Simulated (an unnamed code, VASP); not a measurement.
One calculation of MgF, two programs

File INCAR:

```
SYSTEM = MgF
PREC = Accurate ; ENCUT = 600
EDIFF = 1E-6 ; ISMEAR = 0
SIGMA = 0.1 ; LREAL = .False.
LASPH = .True. ; NELM = 60
ALGO = Normal ; ISIF = 3
LWAVE = .False. ; LCHARG = .False.
GGA = PE ; IBRION = 2
NSW = 100 ; EDIFFG = -0.01
```

Contents of KPOINTS:

```
Automatic mesh
0
Gamma
  20 20 20
  0 0 0
```

POSCAR

```
MgF
1.0
    0.0000000000      2.4584544921      2.4584544921
    2.4584544921      0.0000000000      2.4584544921
    2.4584544921      2.4584544921      0.0000000000
Mg F
1 1
Direct
    0.0000000000      0.0000000000      0.0000000000
    0.5000000000      0.5000000000      0.5000000000
```

Input for the unnamed code:

```yaml
crystal:
  lattice:
    - [0.0, 2.4584544921, 2.4584544921]
    - [2.4584544921, 0.0, 2.4584544921]
    - [2.4584544921, 2.4584544921, 0.0]
  atoms:
    - { symbol: Mg, position: [0.0, 0.0, 0.0] }
    - { symbol: F, position: [0.5, 0.5, 0.5] }
basis:
  ecutwfc: 420
kpoints:
  mp_grid: { grid: [20, 20, 20] }
hamiltonian:
  xc: pbe
scf:
  occupations: { method: gaussian, width: 0.1 }
output:
  forces: true
  stress: true
  eigenvalues: true
relax:
  adjacent_minimum: "off"
  f_tol: 0.01
  max_steps: 80
  cell: { stress_tol: 0.05 }
```

Alike in both runs: task relaxation of cell and atoms; functional PBE; k mesh 20 × 20 × 20; occupations gaussian, width 0.1 eV; no spin polarisation.

|  | VASP | unnamed code |
| --- | --- | --- |
| version | VASP 6.6.1 | unnamed code |
| potentials or method | VASP PAW PBE potentials, release 64 (Mg, F) | scalar-relativistic, plane waves, PAW |
| plane-wave cutoff (eV) | 600 | 420 |
| valence electrons in the cell | 9 | 17 |

```tsv
	VASP	unnamed code	unnamed code less VASP
gap on the k mesh at the Fermi level, each at its own relaxed structure (eV)	none	none	-
relaxed volume (Å³/atom)	14.71	14.86	+0.147
relaxed length of the cell vector where the two differ most in proportion (Å)	3.465	3.477	+0.0115
```

A gap of «none» marks a metal or a gap that the smearing closes. VASP's potentials hold 9 valence electrons a cell and the unnamed code's 17, so a difference there can come from the potentials and not from the codes.

Time and hardware:

|  | unnamed code | VASP |
| --- | --- | --- |
| wall time | 11 s | not given |
| run on | 1 thread | 1 core |
| processor | Arm Neoverse V2 | Intel Xeon Platinum 8488C (Sapphire Rapids) |
| launch command | `dft run input.yaml --threads 1 --pin off --max-ram 2560MiB --backend cpu --events-out ev --progress --plain --runs-dir out` | `mpirun -np 1 vasp_std > vasp.out` |

Each run was timed once on a shared host, so it is rough. The unnamed code's time covers its whole relaxation, of 2 steps. The unnamed code was a development build.
